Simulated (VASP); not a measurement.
A run of VASP 6.6.1:

Contents of POSCAR:

```
Re
1.0
    0.0000000000      1.9069823697      1.9069823697
    1.9069823697      0.0000000000      1.9069823697
    1.9069823697      1.9069823697      0.0000000000
Re
1
Direct
    0.0000000000      0.0000000000      0.0000000000
```

Contents of INCAR.step1:

```
ALGO = Normal
EDIFF = 1E-4
ENCUT = 520
GGA = PE
ISMEAR = 0
LASPH = True
LCHARG = False
LREAL = False
LWAVE = True
NBANDS = 10
NELM = 80
PREC = Accurate
SIGMA = 0.1
```

Contents of INCAR.step2:

```
ALGO = Normal
EDIFF = 1E-6
ENCUT = 520
ISIF = 2
ISMEAR = 0
ISTART = 1
LASPH = True
LCHARG = False
LMIXTAU = True
LREAL = False
LWAVE = False
METAGGA = R2SCAN
NBANDS = 10
NELM = 80
PREC = Accurate
SIGMA = 0.1
```

The input KPOINTS:

```
k-points
0
Gamma
  18 18 18
```

Potentials or basis: VASP PAW PBE potentials, release 64 (Re).

Run with:

```sh
$ cat potpaw_PBE.64/Re/POTCAR > POTCAR
$ cp INCAR.step1 INCAR
$ mpirun -np 1 vasp_std > vasp.out
$ cp INCAR.step2 INCAR
$ mpirun -np 1 vasp_std > vasp.out
```

Hardware: 1 thread of Oxide Virtual Turin-like Processor, with other jobs on the host.

Task: How long does it take, and how much memory?

Result: Run time: 82 s on 1 thread of Oxide Virtual Turin-like Processor (shared host), peak memory 0.12 GiB. Counts: k points 195.
